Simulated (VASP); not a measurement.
Wanted: the native input for a VASP 6.6.1 run.

```
Task                   : single point
Functional             : PBE
Potentials or basis    : VASP PAW PBE potentials, release 64 (O, Ba_sv, S)
Cutoff                 : 520 eV
k mesh                 : 6 × 6 × 4
Occupations            : gaussian, width 0.01 eV
Spin                   : non-collinear spin, zero start, spin-orbit coupling
Starting moments       : [[0.0, 0.0, 0.0], [0.0, 0.0, 0.0], [0.0, 0.0, 0.0], [0.0, 0.0, 0.0]] μB
Dipole correction      : no
Further INCAR settings : ALGO = Normal; EDIFF = 1e-06; NBANDS = 46
```

The structure of Ba2SO lies in POSCAR:

```
Ba2SO
1.0
    4.2930151437      0.0000000000      0.0000000000
    0.0000000000      4.2930151437      0.0000000000
    0.0000000000      0.0000000000      6.0775336384
O Ba S
1 2 1
Direct
    0.0000000000      0.0000000000      0.0000000000
    0.0000000000      0.0000000000      0.5000000000
    0.5000000000      0.5000000000      0.0000000000
    0.5000000000      0.5000000000      0.5000000000
```

One way to write it, as run:

INCAR

```
SYSTEM = Ba2SO
ALGO     = Normal         ! electronic algorithm
EDIFF    = 1E-6           ! SCF threshold, eV
ENCUT    = 520            ! plane-wave cutoff, eV
GGA      = PE             ! functional
GGA_COMPAT= .False.      
ISIF     = 2              ! what is computed and relaxed
ISMEAR   = 0              ! smearing method
KPAR     = 2            
LASPH    = .True.         ! aspherical terms in the spheres
LCHARG   = .False.        ! write CHGCAR
LORBIT   = 11             ! projections on sites
LORBMOM  = .True.       
LREAL    = .False.        ! projectors in reciprocal space
LSORBIT  = .True.         ! spin-orbit coupling
LWAVE    = .False.        ! write WAVECAR
MAGMOM   = 0 0 0 0 0 0 0 0 0 0 0 0 ! initial moments
NBANDS   = 46             ! bands
NELM     = 150            ! most SCF steps
PREC     = Accurate       ! precision mode
SIGMA    = 0.01           ! smearing width, eV
```

KPOINTS

```
k-points
0
Gamma
  6 6 4
  0 0 0
```

Potentials or basis: VASP PAW PBE potentials, release 64 (O, Ba_sv, S).

Command:

```console
$ cat potpaw_PBE.64/O/POTCAR potpaw_PBE.64/Ba_sv/POTCAR potpaw_PBE.64/S/POTCAR > POTCAR
$ mpirun -np 2 vasp_ncl > vasp.out
```

It gave:

```yaml
Pressure: 1.2 GPa
Net_moment: 0.00 μB per cell
Valence_electrons_inside_the_program's_atomic_spheres: O 4.84; Ba 7.96, 7.89; S 3.82
```

Run time: 92 s on 2 MPI ranks on Intel(R) Xeon(R) 6975P-C (Granite Rapids) (shared host), peak memory 0.53 GiB a rank.
